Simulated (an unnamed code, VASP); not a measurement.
# One calculation of GaN, two programs

```
Ga N
1.0
     0.00000    2.23838    2.23838
     2.23838    0.00000    2.23838
     2.23838    2.23838    0.00000
Ga N
1 1
Direct
  0.00000 0.00000 0.00000
  0.25000 0.25000 0.25000
```

Alike in both runs: task single point; functional r2SCAN; dispersion D4; k mesh 10 × 10 × 10; occupations fermi-dirac, width 0.05 eV; no spin polarisation.

|  | VASP | unnamed code |
| --- | --- | --- |
| version | VASP 6.6.1 | unnamed code |
| potentials or method | VASP PAW PBE potentials, release 64 (Ga_d, N_h) | unnamed-code PAW |
| plane-wave cutoff (eV) | 1460 | 500 |
| valence electrons in the cell | 18 | 18 |

```tsv
	VASP	unnamed code	unnamed code less VASP
gap on the k mesh at the Fermi level (eV)	2.25	2.26	+0.010
least direct gap on the mesh (eV)	2.25	2.26	+0.010
pressure (GPa)	2.0	0.8	-1.16
```

VASP's potentials were made for PBE, not for r2SCAN.

How long it took:

|  | VASP | unnamed code |
| --- | --- | --- |
| wall time | not given | 2 s |
| run on | 1 core | 2 threads |
| processor | AMD EPYC 7R13 (Zen 3) | Intel Xeon Platinum 8375C (Ice Lake) |
| launch command | `mpirun -np 1 vasp_std > vasp.out` | `dft run input.yaml --threads 2 --pin off --max-ram 5120MiB --backend cpu --events-out ev --progress --plain --runs-dir out` |

Each run was timed once on a host shared with other jobs, which can slow it. A time includes anything else that the run computed. The unnamed code was a development build.
